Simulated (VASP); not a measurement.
# PtSe2 in VASP: single point with PBE0

Aim: the single point of PtSe2 with PBE0.

Everything below comes from runs of VASP 6.6.1. Logs are shortened: lines on timing, memory, paths and dates and some standing lists are left out, and cuts for length are marked.

**1. The cell of the first run**

The cell holds a slab with vacuum, 3 atoms: a = 3.703 Å, b = 3.703 Å, c = 30.062 Å, α = 90.00°, β = 90.00°, γ = 120.00°.

**2. Single point, PBE0**

POSCAR

```
PtSe2
1.0
    3.7027862523      0.0000000000      0.0000000000
   -1.8513931261      3.2067069593      0.0000000000
    0.0000000000      0.0000000000     30.0620632936
Pt Se
1 2
Direct
    0.0000000000      0.0000000000      0.2993806484
    0.3333333333      0.6666666667      0.3432360092
    0.6666666667      0.3333333333      0.2555252876
```

INCAR.step1

```
SYSTEM = PtSe2
ALGO = Normal ; DIPOL = 0.5 0.5 0.299
EDIFF = 1E-5 ; ENCUT = 520
GGA = PE ; IDIPOL = 3
ISIF = 2 ; ISMEAR = 0
LASPH = .TRUE. ; LCHARG = .FALSE.
LDIPOL = .TRUE. ; LREAL = .FALSE.
LWAVE = .TRUE. ; NBANDS = 18
NELM = 60 ; PREC = Accurate
SIGMA = 0.01
```

INCAR.step2

```
SYSTEM = PtSe2
AEXX = 0.25 ; ALGO = Normal
DIPOL = 0.5 0.5 0.299 ; EDIFF = 1E-6
ENCUT = 520 ; GGA = PE
IDIPOL = 3 ; ISIF = 2
ISMEAR = 0 ; ISTART = 1
LASPH = .TRUE. ; LCHARG = .FALSE.
LDIPOL = .TRUE. ; LHFCALC = .TRUE.
LREAL = .FALSE. ; LWAVE = .FALSE.
NBANDS = 18 ; NELM = 60
PREC = Accurate ; PRECFOCK = Normal
SIGMA = 0.01
```

KPOINTS

```
k-points
0
G
  6 6 1
  0 0 0
```

Potentials or basis: VASP PAW PBE potentials, release 64 (Pt, Se).

The run is started by

```sh
> cat potpaw_PBE.64/Pt/POTCAR potpaw_PBE.64/Se/POTCAR > POTCAR
> cp INCAR.step1 INCAR
> mpirun -np 1 vasp_std > vasp.out
> cp INCAR.step2 INCAR
> mpirun -np 1 vasp_std > vasp.out
```

OUTCAR:

```text
SYSTEM = PtSe2
   AEXX = 0.25
   EDIFF = 1E-6
   ENCUT = 520
   GGA = PE
   ISIF = 2
   ISMEAR = 0
   ISTART = 1
   LASPH = .TRUE.
   LHFCALC = .TRUE.
   LREAL = .FALSE.
   NELM = 60
   PREC = Accurate
   PRECFOCK = Normal

 ion  position               nearest neighbor table
   1  0.000  0.000  0.299-   2 2.51   3 2.51   2 2.51   3 2.51   2 2.51   3 2.51
   2  0.333  0.667  0.343-   1 2.51   1 2.51   1 2.51
   3  0.667  0.333  0.256-   1 2.51   1 2.51   1 2.51

  LATTYP: Found a hexagonal cell.
 ALAT       =     3.7027862523
 C/A-ratio  =     8.1187682046

  Lattice vectors:

 A1 = (   3.7027862523,   0.0000000000,   0.0000000000)
 A2 = (  -1.8513931261,   3.2067069593,   0.0000000000)
 A3 = (   0.0000000000,   0.0000000000,  30.0620632936)

Analysis of symmetry for initial positions (statically):
=====================================================================
 Subroutine PRICEL returns:
 Original cell was already a primitive cell.

 Routine SETGRP: Setting up the symmetry group for a
 hexagonal supercell.

 Subroutine GETGRP returns: Found 12 space group operations
 (whereof  6 operations were pure point group operations)
 out of a pool of 24 trial point group operations.

The static configuration has the point symmetry C_3v.
 The point group associated with its full space group is D_3d.

Analysis of symmetry for dynamics (positions and initial velocities):
=====================================================================
 Subroutine PRICEL returns:
 Original cell was already a primitive cell.

 Routine SETGRP: Setting up the symmetry group for a
 hexagonal supercell.

 Subroutine GETGRP returns: Found 12 space group operations
 (whereof  6 operations were pure point group operations)
 out of a pool of 24 trial point group operations.

The dynamic configuration has the point symmetry C_3v.
 The point group associated with its full space group is D_3d.

 Subroutine INISYM returns: Found 12 space group operations
 (whereof  6 operations are pure point group operations),
 and found     1 'primitive' translations

----------------------------------------------------------------------------------------

                                     Primitive cell

  volume of cell :     356.9494

  direct lattice vectors                    reciprocal lattice vectors
     3.702786252  0.000000000  0.000000000     0.270066899  0.155923197  0.000000000
    -1.851393126  3.206706959  0.000000000     0.000000000  0.311846393  0.000000000
     0.000000000  0.000000000 30.062063294     0.000000000  0.000000000  0.033264516

  length of vectors
     3.702786252  3.702786252 30.062063294     0.311846393  0.311846393  0.033264516

  position of ions in fractional coordinates (direct lattice)
     0.000000000  0.000000000  0.299380648
     0.333333333  0.666666667  0.343236009
     0.666666667  0.333333333  0.255525288

  ion indices of the primitive-cell ions
   primitive index   ion index
                 1           1
                 2           2
                 3           3

----------------------------------------------------------------------------------------

 KPOINTS: k-points

Automatic generation of k-mesh.
 Grid dimensions read from file:
 generate k-points for:    6    6    1

 Generating k-lattice:

  Cartesian coordinates                     Fractional coordinates (reciprocal lattice)
     0.045011150  0.025987199  0.000000000     0.166666667  0.000000000  0.000000000
     0.000000000  0.051974399  0.000000000     0.000000000  0.166666667  0.000000000
     0.000000000  0.000000000  0.033264516     0.000000000  0.000000000  1.000000000

  Length of vectors
     0.051974399  0.051974399  0.033264516

  Shift w.r.t. Gamma in fractional coordinates (k-lattice)
     0.000000000  0.000000000  0.000000000

 Subroutine IBZKPT returns following result:
 ===========================================

 Found      7 irreducible k-points:

 Following reciprocal coordinates:
            Coordinates               Weight
  0.000000  0.000000  0.000000      1.000000
  0.166667  0.000000  0.000000      6.000000
  0.333333 -0.000000  0.000000      6.000000
  0.500000 -0.000000  0.000000      3.000000
  0.166667  0.166667  0.000000      6.000000
  0.333333  0.166667  0.000000     12.000000
  0.333333  0.333333  0.000000      2.000000
   k-points           NKPTS =      7   k-points in BZ     NKDIM =     36   number of bands    NBANDS=     18
   number of dos      NEDOS =    301   number of ions     NIONS =      3
   total plane-waves  NPLWV = 175616
   dimension x,y,z NGX =    28 NGY =   28 NGZ =  224
   dimension x,y,z NGXF=    56 NGYF=   56 NGZF=  448
   ions per type =               1   2
   NGX,Y,Z   is equivalent  to a cutoff of  12.57, 12.57, 12.39 a.u.
   NGXF,Y,Z  is equivalent  to a cutoff of  25.14, 25.14, 24.77 a.u.
 SYSTEM =  PtSe2
   PREC   = accura    normal or accurate (medium, high low for compatibility)
   ISTART =      1    job   : 0-new  1-cont  2-samecut
   ICHARG =      0    charge: 1-file 2-atom 10-const
   ISPIN  =      1    spin polarized calculation?
   LNONCOLLINEAR =      F non collinear calculations
   LSORBIT =      F    spin-orbit coupling
   LASPH  =      T    aspherical Exc in radial PAW
   ENCUT  =  520.0 eV  38.22 Ry    6.18 a.u.   6.88  6.88 55.90*2*pi/ulx,y,z
   NELM   =     60;   NELMIN=  2; NELMDL=  0     # of ELM steps
   EDIFF  = 0.1E-05   stopping-criterion for ELM
   LREAL  =      F    real-space projection
   EDIFFG = 0.1E-04   stopping-criterion for IOM
   NSW    =      0    number of steps for IOM
   IBRION =     -1    ionic relax: 0-MD 1-quasi-New 2-CG
   NFREE  =      0    steps in history (QN), initial steepest desc. (CG)
   ISIF   =      2    stress and relaxation
   ISYM   =      3    0-nonsym 1-usesym 2-fastsym
   POTIM  = 0.5000    time-step for ionic-motion
   TEBEG  =    0.0;   TEEND  =   0.0 temperature during run
   PSTRESS=    0.0 pullay stress
   NELECT =      22.0000    total number of electrons
   NUPDOWN=      -1.0000    fix difference up-down
   EMIN   =  10.00;   EMAX   =-10.00  energy-range for DOS
   EFERMI =   0.00;   METHOD = LEGACY
   ISMEAR =     0;   SIGMA  =   0.01  broadening in eV -4-tet -1-fermi 0-gaus
   EFERMI_NEDOS =   21; number of points for ismear=-14 and -15
   IALGO  =     38    algorithm
   IMIX   =      1    mixing-type and parameters
     AMIX     =   0.40;   BMIX     =  1.00
     AMIX_MAG =   1.60;   BMIX_MAG =  1.00
  volume/ion in A,a.u.               =     118.98       802.94
  Fermi-wavevector in a.u.,A,eV,Ry     =   0.646666  1.222022  5.689646  0.418177
  Thomas-Fermi vector in A             =   1.714723
   LORBIT       =      0    0 simple, 1 ext, 2 COOP (PROOUT), +10 PAW based schemes
   GGA     = PE    functional components
   LHFCALC =     T    Hartree Fock is set to
   PRECFOCK=normal    Normal, Fast or Accurate (Low or Medium for compatibility)
   ENCUT4O =  -1.0   cutoff for four orbital integrals eV
   NKREDX  =     1    reduce k-point grid by
   NKREDY  =     1    reduce k-point grid by
   NKREDZ  =     1    reduce k-point grid by
   AEXX    =    0.2500 exact exchange contribution
   HFSCREEN=    0.0000 screening length (either q_TF or 0.3 A-1)
   HFSCREENC=   0.0000 screening length for correlation (either q_TF or 0.3 A-1)
   ENCUTFOCK=  -1.0 apply spherical cutoff to Coloumb kernel
   IVDW    =     0    specifies the selected vdW correction
   LEPSILON=     F    determine dielectric tensor
   LRPA    =     F    only Hartree local field effects (RPA)
 non-spin polarized calculation
 Gauss-broadening in eV      SIGMA  =   0.01
  energy-cutoff  :      520.00
  volume of cell :      356.95
 maximum number of plane-waves:      9674
 NGX is ok and might be reduce to    28
  NGX = 24; NGY = 24; NGZ =180

 number of electron      22.0000000 magnetization

 dipolmoment           0.000000      0.000000      0.000041 electrons x Angstroem

 Free energy of the ion-electron system (eV)
  ---------------------------------------------------
  ext. energy  EPLUGINS =         0.00000000
  ---------------------------------------------------
  free energy    TOTEN  =       -18.84868845 eV

  energy without entropy =      -18.84868845  energy(sigma->0) =      -18.84868845

 E-fermi :  -4.5338     XC(G=0):  -1.7305

 val. band max:       -4.5850452462   @ k =   0.0000   0.0000   0.0000
 cond. band min:      -1.7192077281   @ k =   0.1667   0.0000   0.0000
 fundamental gap:      2.8658375182
 Fermi energy:        -4.5337572173

 k-point     1 :       0.0000    0.0000    0.0000
  band No.  band energies     occupation
      1     -20.1601      2.00000
      2     -18.1475      2.00000
      3     -10.6400      2.00000
      4     -10.4424      2.00000
      5     -10.4424      2.00000
      6      -8.3843      2.00000
      7      -8.3843      2.00000
      8      -6.4542      2.00000
      9      -5.3037      2.00000
     10      -4.5850      2.00000
     11      -4.5850      2.00000
     12      -0.2653      0.00000
     13      -0.2653      0.00000
     14       1.3367      0.00000
     15       1.8054      0.00000
     16       1.9798      0.00000
     17       2.3461      0.00000
     18       2.5373      0.00000

 k-point     2 :       0.1667    0.0000    0.0000
  band No.  band energies     occupation
      1     -19.8331      2.00000
      2     -18.1685      2.00000
      3     -10.5227      2.00000
      4     -10.3043      2.00000
      5     -10.2352      2.00000
      6      -8.7639      2.00000
      7      -8.5616      2.00000
      8      -7.1316      2.00000
      9      -5.0840      2.00000
     10      -4.8677      2.00000
     11      -4.7606      2.00000
     12      -1.7192      0.00000
     13      -0.5793      0.00000
     14       2.0062      0.00000
     15       2.2017      0.00000
     16       2.4175      0.00000
     17       2.8071      0.00000
     18       3.1347      0.00000

 k-point     3 :       0.3333   -0.0000    0.0000
  band No.  band energies     occupation
      1     -19.0441      2.00000
      2     -18.2249      2.00000
      3     -10.8483      2.00000
      4      -9.9476      2.00000
      5      -9.8162      2.00000
      6      -9.3374      2.00000
      7      -8.4744      2.00000
      8      -7.5698      2.00000
      9      -6.3992      2.00000
     10      -5.7072      2.00000
     11      -5.4224      2.00000
     12      -1.5185      0.00000
     13      -0.6091      0.00000
     14       1.9522      0.00000
     15       3.2850      0.00000
     16       3.3769      0.00000
     17       3.6392      0.00000
     18       3.9417      0.00000

 k-point     4 :       0.5000   -0.0000    0.0000
  band No.  band energies     occupation
      1     -18.5224      2.00000
      2     -18.2792      2.00000
      3     -11.5991      2.00000
      4      -9.9416      2.00000
      5      -9.3816      2.00000
      6      -8.8809      2.00000
      7      -7.8768      2.00000
      8      -7.7032      2.00000
      9      -7.2176      2.00000
     10      -6.6532      2.00000
     11      -6.2655      2.00000
     12      -0.7753      0.00000
     13      -0.4890      0.00000
     14       1.6691      0.00000
     15       3.1321      0.00000
     16       4.4474      0.00000
     17       4.9966      0.00000
     18       5.3615      0.00000

 k-point     5 :       0.1667    0.1667    0.0000
  band No.  band energies     occupation
      1     -19.2669      2.00000
      2     -18.2073      2.00000
      3     -10.4379      2.00000
      4     -10.1669      2.00000
      5      -9.8894      2.00000
      6      -9.1278      2.00000
      7      -8.9112      2.00000
      8      -7.6529      2.00000
      9      -5.7382      2.00000
     10      -5.7320      2.00000
     11      -4.8061      2.00000
     12      -1.5709      0.00000
     13      -1.4233      0.00000
     14       2.8795      0.00000
     15       2.8829      0.00000
     16       3.2406      0.00000
     17       3.5499      0.00000
     18       3.6085      0.00000

 k-point     6 :       0.3333    0.1667    0.0000
  band No.  band energies     occupation
      1     -18.5537      2.00000
      2     -18.2614      2.00000
      3     -11.0838      2.00000
      4     -10.1769      2.00000
      5      -9.4718      2.00000
      6      -8.9912      2.00000
      7      -8.6048      2.00000
      8      -7.7327      2.00000
      9      -7.2078      2.00000
     10      -6.4116      2.00000
     11      -5.5805      2.00000
     12      -1.5371      0.00000
     13      -0.8983      0.00000
     14       2.6278      0.00000
     15       3.9931      0.00000
     16       4.4314      0.00000
     17       4.8374      0.00000
     18       4.9768      0.00000

 k-point     7 :       0.3333    0.3333    0.0000
  band No.  band energies     occupation
      1     -18.2807      2.00000
      2     -18.2807      2.00000
      3     -10.5439      2.00000
      4     -10.3050      2.00000
      5     -10.3050      2.00000
      6      -8.6833      2.00000
      7      -8.6833      2.00000
      8      -8.1174      2.00000
      9      -7.1705      2.00000
     10      -6.1203      2.00000
     11      -6.1203      2.00000
     12      -1.4794      0.00000
     13      -1.4794      0.00000
     14       3.2103      0.00000
     15       5.0963      0.00000
     16       5.0963      0.00000
     17       5.6629      0.00000
     18       6.0476      0.00000

------------------------ aborting loop because EDIFF is reached ----------------------------------------

 vacuum level on the upper side and lower side of the slab       (xc-potential included)        -0.008        -0.008

  FORCE on cell =-STRESS in cart. coord.  units (eV):
  Direction    XX          YY          ZZ          XY          YZ          ZX
  --------------------------------------------------------------------------------------
  -------------------------------------------------------------------------------------
  Total       -0.8688058     -0.8688058     -0.7840011     -0.0000000      0.0000000      0.0000000
  in kB       -3.8996587     -3.8996587     -3.5190104     -0.0000000      0.0000000      0.0000000
  external PRESSURE =      -3.7727759 kB  Pullay stress =       0.0000000 kB

 VOLUME and BASIS-vectors are now :
 -----------------------------------------------------------------------------
  energy-cutoff  :      520.00
  volume of cell :      356.95
      direct lattice vectors                 reciprocal lattice vectors
     3.702786252  0.000000000  0.000000000     0.270066899  0.155923197  0.000000000
    -1.851393126  3.206706959  0.000000000     0.000000000  0.311846393  0.000000000
     0.000000000  0.000000000 30.062063294     0.000000000  0.000000000  0.033264516

 POSITION                                       TOTAL-FORCE (eV/Angst)
 -----------------------------------------------------------------------------------
      0.00000      0.00000      9.00000        -0.000000      0.000000      0.000000
     -0.00000      2.13780     10.31838         0.000000     -0.000000     -0.281813
      1.85139      1.06890      7.68162        -0.000000      0.000000      0.281813
 -----------------------------------------------------------------------------------
    total drift:                               -0.000000     -0.000000      0.000590

  FREE ENERGIE OF THE ION-ELECTRON SYSTEM (eV)
  ---------------------------------------------------
  free  energy   TOTEN  =       -18.8486884474 eV

  energy  without entropy=      -18.8486884474  energy(sigma->0) =      -18.84868845

 vacuum level on the upper side and lower side of the slab         1.885         1.884
```

Wall time 19 min (1 thread of Intel Xeon 6975P-C (Granite Rapids), shared host); peak memory 0.53 GiB.

What came out:

```yaml
Free_energy: -18.8487 eV
Largest_force: 0.282 eV/Å
Band_gap_on_the_k_mesh: 2.87 eV (least direct gap 3.04 eV)
```

Forces in eV/Å, atoms in the order of the input:
```
Pt   0.000  0.000  0.000
Se   0.000  0.000 -0.282
Se   0.000  0.000  0.282
```

Caveat: the PAW data sets were made with another functional, which shifts forces and pressure a little; spin-orbit coupling is left out, which moves the levels of the heavy elements.
